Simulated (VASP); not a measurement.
Here is a VASP 6.6.1 calculation.

File INCAR:

```
PREC     = Accurate       # precision mode
ENCUT    = 600            # plane-wave cutoff, eV
EDIFF    = 1E-6           # SCF threshold, eV
ISMEAR   = 0              # smearing method
SIGMA    = 0.02           # smearing width, eV
LREAL    = F              # projectors in reciprocal space
LASPH    = T              # aspherical terms in the spheres
NELM     = 120            # most SCF steps
ALGO     = Normal         # electronic algorithm
ISIF     = 2              # what is computed and relaxed
LWAVE    = F              # write WAVECAR
LCHARG   = F              # write CHGCAR
GGA      = PE             # functional
NBANDS   = 11             # bands
GGA_COMPAT= F
```

File KPOINTS:

```
regular mesh
0
Gamma
  8 8 8
```

POSCAR

```
MgSe
1.0
    0.0000000000      2.9672187926      2.9672187926
    2.9672187926      0.0000000000      2.9672187926
    2.9672187926      2.9672187926      0.0000000000
Mg Se
1 1
Direct
    0.0000000000      0.0000000000      0.0000000000
    0.2500000000      0.2500000000      0.2500000000
```

Potentials or basis: VASP PAW PBE potentials, release 64 (Mg, Se).

Launch:

```sh
$ cat potpaw_PBE.64/Mg/POTCAR potpaw_PBE.64/Se/POTCAR > POTCAR
$ mpirun -np 1 vasp_std > vasp.out
```

(1) Estimate the pressure.

(2) What does it give for the band gap on the k mesh?

Results:

(1) 1.4 GPa.

(2) 2.67 eV.

The PBE single point behind this (2 atoms in its input) took 10 s of wall time on one MPI rank of AMD EPYC 9R45 (Zen 5). The host was shared with other jobs.
